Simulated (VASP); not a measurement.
# LiTaO3 (R3c) in VASP: further runs, part 3 of 3

VASP 6.6.1. Earlier steps stand in the parts before.

**4. Single point, PBE**

INCAR reads:

```
PREC     = Accurate       # precision mode
ENCUT    = 750            # plane-wave cutoff, eV
EDIFF    = 1E-6           # SCF threshold, eV
ISMEAR   = 0              # smearing method
SIGMA    = 0.01           # smearing width, eV
LREAL    = F              # projectors in reciprocal space
LASPH    = T              # aspherical terms in the spheres
NELM     = 120            # most SCF steps
ALGO     = Normal         # electronic algorithm
ISIF     = 2              # what is computed and relaxed
LWAVE    = F              # write WAVECAR
LCHARG   = F              # write CHGCAR
GGA      = PE             # functional
NBANDS   = 43             # bands
GGA_COMPAT= F
```

KPOINTS reads:

```
Automatic mesh
0
Gamma
  6 6 6
```

POSCAR reads:

```
LiTaO3
1.0
    2.5958103893      1.4986918270      4.6406657833
   -2.5958103893      1.4986918270      4.6406657833
    0.0000000000     -2.9973836541      4.6406657833
Li Ta O
2 2 6
Direct
    0.7126015298      0.7126015298      0.7126015298
    0.2126015298      0.2126015298      0.2126015298
    0.9947063508      0.9947063508      0.9947063508
    0.4947063508      0.4947063508      0.4947063508
    0.6325908966      0.8761563627      0.2683448400
    0.8761563627      0.2683448400      0.6325908966
    0.2683448400      0.6325908966      0.8761563627
    0.1325908966      0.7683448400      0.3761563627
    0.3761563627      0.1325908966      0.7683448400
    0.7683448400      0.3761563627      0.1325908966
```

Potentials or basis: VASP PAW PBE potentials, release 64 (Li_sv, Ta_pv, O).

Launch:

```
$ cat potpaw_PBE.64/Li_sv/POTCAR potpaw_PBE.64/Ta_pv/POTCAR potpaw_PBE.64/O/POTCAR > POTCAR
$ mpirun -np 1 vasp_std > vasp.out
```

OUTCAR:

```text
PREC = Accurate
   ENCUT = 750
   EDIFF = 1E-6
   ISMEAR = 0
   LREAL = F
   LASPH = T
   NELM = 120
   ISIF = 2
   GGA = PE

 ion  position               nearest neighbor table
   1  0.713  0.713  0.713-   9 2.07   8 2.07  10 2.07   4 3.03   3 3.08   3 3.08   3 3.08
   2  0.213  0.213  0.213-   5 2.07   7 2.07   6 2.07   3 3.03   4 3.08   4 3.08   4 3.08
   3  0.995  0.995  0.995-   5 1.92   7 1.92   6 1.92   9 2.09  10 2.09   8 2.09   2 3.03   1 3.08
                             1 3.08   1 3.08
   4  0.495  0.495  0.495-   9 1.92   8 1.92  10 1.92   5 2.09   6 2.09   7 2.09   1 3.03   2 3.08
                             2 3.08   2 3.08
   5  0.633  0.876  0.268-   3 1.92   2 2.07   4 2.09
   6  0.876  0.268  0.633-   3 1.92   2 2.07   4 2.09
   7  0.268  0.633  0.876-   3 1.92   2 2.07   4 2.09
   8  0.133  0.768  0.376-   4 1.92   1 2.07   3 2.09
   9  0.376  0.133  0.768-   4 1.92   1 2.07   3 2.09
  10  0.768  0.376  0.133-   4 1.92   1 2.07   3 2.09

  LATTYP: Found a trigonal (rhomboedric) cell.
 ALAT       =     5.5244988625
 COS(alpha) =     0.5584395663

  Lattice vectors:

 A1 = (   2.5958103893,   1.4986918270,   4.6406657833)
 A2 = (  -2.5958103893,   1.4986918270,   4.6406657833)
 A3 = (   0.0000000000,  -2.9973836541,   4.6406657833)

Analysis of symmetry for initial positions (statically):
=====================================================================
 Subroutine PRICEL returns:
 Original cell was already a primitive cell.

 Routine SETGRP: Setting up the symmetry group for a
 trigonal (rhombohedral) supercell.

 Subroutine GETGRP returns: Found  6 space group operations
 (whereof  3 operations were pure point group operations)
 out of a pool of 12 trial point group operations.

The static configuration has the point symmetry C_3 .
 The point group associated with its full space group is C_3v.

Analysis of symmetry for dynamics (positions and initial velocities):
[... 149 lines left out ...]
  volume/ion in A,a.u.               =      10.83        73.10
  Fermi-wavevector in a.u.,A,eV,Ry     =   1.373713  2.595940 25.675367  1.887086
  Thomas-Fermi vector in A             =   2.499205
   LORBIT       =      0    0 simple, 1 ext, 2 COOP (PROOUT), +10 PAW based schemes
   GGA     = PE    functional components
   LHFCALC =     F    Hartree Fock is set to
   AEXX    =    0.0000 exact exchange contribution
   IVDW    =     0    specifies the selected vdW correction
   LEPSILON=     F    determine dielectric tensor
   LRPA    =     F    only Hartree local field effects (RPA)
 non-spin polarized calculation
 Gauss-broadening in eV      SIGMA  =   0.01
  energy-cutoff  :      750.00
  volume of cell :      108.32
 maximum number of plane-waves:      5079
 NGX is ok and might be reduce to    50
   NGX = 25   NGY = 25   NGZ = 25

 number of electron      64.0000004 magnetization

 Free energy of the ion-electron system (eV)
  ---------------------------------------------------
  ext. energy  EPLUGINS =         0.00000000
  ---------------------------------------------------
  free energy    TOTEN  =       -84.42270432 eV

  energy without entropy =      -84.42270432  energy(sigma->0) =      -84.42270432

 E-fermi :   1.7177     XC(G=0): -10.7358

 val. band max:        1.5866059861   @ k =   0.1667   0.1667   0.1667
 cond. band min:       5.3541066848   @ k =   0.0000   0.0000   0.0000
 fundamental gap:      3.7675006987
 Fermi energy:         1.7177376524

 k-point     1 :       0.0000    0.0000    0.0000
  band No.  band energies     occupation
      1     -41.1515      2.00000
      2     -41.1492      2.00000
      3     -32.1607      2.00000
      4     -32.1607      2.00000
      5     -32.1311      2.00000
      6     -32.0589      2.00000
[... 1093 lines left out ...]
     42      11.5752      0.00000
     43      12.1482      0.00000

 [... further k-points ...]
[... 5 lines left out ...]
  --------------------------------------------------------------------------------------
  -------------------------------------------------------------------------------------
  Total        0.3145596      0.3145596      0.2659626      0.0000000     -0.0000000      0.0000000
  in kB        4.6526108      4.6526108      3.9338186      0.0000000     -0.0000000      0.0000000
  external PRESSURE =       4.4130134 kB  Pullay stress =       0.0000000 kB

 VOLUME and BASIS-vectors are now :
 -----------------------------------------------------------------------------
  energy-cutoff  :      750.00
  volume of cell :      108.32
      direct lattice vectors                 reciprocal lattice vectors
     2.595810389  1.498691827  4.640665783     0.192618075  0.111208097  0.071828774
    -2.595810389  1.498691827  4.640665783    -0.192618075  0.111208097  0.071828774
     0.000000000 -2.997383654  4.640665783     0.000000000 -0.222416195  0.071828774

 POSITION                                       TOTAL-FORCE (eV/Angst)
 -----------------------------------------------------------------------------------
      0.00000     -0.00000      9.92084        -0.000000     -0.000000      0.000970
      0.00000     -0.00000      2.95984        -0.000000     -0.000000      0.000970
      0.00000     -0.00000     13.84830        -0.000000     -0.000000      0.091038
      0.00000     -0.00000      6.88730        -0.000000     -0.000000      0.091038
     -0.63225      1.45681      8.24689        -0.039945     -0.048739     -0.030670
      1.57776     -0.18086      8.24689        -0.022237      0.058963     -0.030670
     -0.94551     -1.27595      8.24689         0.062182     -0.010224     -0.030670
     -1.65030      0.22274      5.92656        -0.062182     -0.010224     -0.030670
      0.63225     -1.54057      5.92656         0.039945     -0.048739     -0.030670
      1.01805      1.31783      5.92656         0.022237      0.058963     -0.030670
 -----------------------------------------------------------------------------------
    total drift:                               -0.000000      0.000000     -0.000087

  FREE ENERGIE OF THE ION-ELECTRON SYSTEM (eV)
  ---------------------------------------------------
  free  energy   TOTEN  =       -84.4227043191 eV

  energy  without entropy=      -84.4227043191  energy(sigma->0) =      -84.42270432
```

stdout:

```text
POSCAR found type information on POSCAR LiTaO
 POSCAR found :  3 types and      10 ions
 scaLAPACK will be used
 LDA part: xc-table for (Slater+PW92), standard interpolation
 POSCAR, INCAR and KPOINTS ok, starting setup
 FFT: planning ... GRIDC
 FFT: planning ... GRID_SOFT
 FFT: planning ... GRID
 WAVECAR not read
 entering main loop
```

Run time: 6.6 min. Hardware: 1 thread of Oxide Virtual Turin-like, shared host; peak memory 0.44 GiB.

What came out:

```
Free energy            : -84.4227 eV
Pressure               : 0.4 GPa
Largest force          : 0.091 eV/Å
Band gap on the k mesh : 3.77 eV (least direct gap 3.78 eV)
```

Forces in eV/Å, atoms in the order of the input:
```
Li   0.000  0.000  0.001
Li   0.000  0.000  0.001
Ta   0.000  0.000  0.091
Ta   0.000  0.000  0.091
O   -0.040 -0.049 -0.031
O   -0.022  0.059 -0.031
O    0.062 -0.010 -0.031
O   -0.062 -0.010 -0.031
O    0.040 -0.049 -0.031
O    0.022  0.059 -0.031
```

Levels at points of the mesh, in eV from the valence-band top:
```tsv
k point	band 28	band 29	band 30	band 31	band 32	band 33	band 34	band 35	band 36	band 37
(0.00, 0.00, 0.00)	-0.49	-0.49	-0.39	-0.02	-0.02	3.77	3.77	4.11	5.74	5.74
(0.50, 0.00, 0.00)	-0.39	-0.34	-0.34	-0.25	-0.25	4.54	4.54	5.19	5.19	5.40
(0.50, 0.50, 0.00)	-1.02	-0.91	-0.58	-0.44	-0.24	3.82	4.46	5.03	5.11	5.82
(0.50, 0.50, 0.50)	-0.69	-0.29	-0.29	-0.29	-0.29	5.10	5.10	5.37	5.37	5.37
```

Caveat: spin-orbit coupling is left out, which moves the levels of the heavy elements.

**5. Summary**

| level | cell | smearing | gap on the mesh (eV) | pressure (GPa) | largest force (eV/Å) |
| --- | --- | --- | --- | --- | --- |
| PBE | a = 5.524 Å, angles 56.1°, 10 atoms, atomic positions A | gaussian 0.02 eV | 3.76 | 0.5 | 0.09 |
| RPBE | a = 5.524 Å, angles 56.1°, 10 atoms, atomic positions A | gaussian 0.02 eV | 3.81 | 4.4 | 0.12 |
| PBE | a = 5.524 Å, angles 56.1°, 10 atoms, atomic positions B | gaussian 0.01 eV | 3.77 | 0.4 | 0.09 |

Alike in all rows: task single point; potentials or basis VASP PAW PBE potentials, release 64 (Li_sv, Ta_pv, O); no spin polarisation; k mesh 6 × 6 × 6; cutoff (eV) 750.

The pressure there spans 0.4 GPa (PBE) to 4.4 GPa (RPBE); a positive pressure means that this level wants a larger cell, a negative one a smaller.

Caveats: spin-orbit coupling is left out, which moves the levels of the heavy elements; the cell stands under pressure (at least some runs); the PAW data sets were made with another functional, which shifts forces and pressure a little (at least some runs).

Total energies depend on the potentials used, so only differences within one code and one set of settings carry meaning.
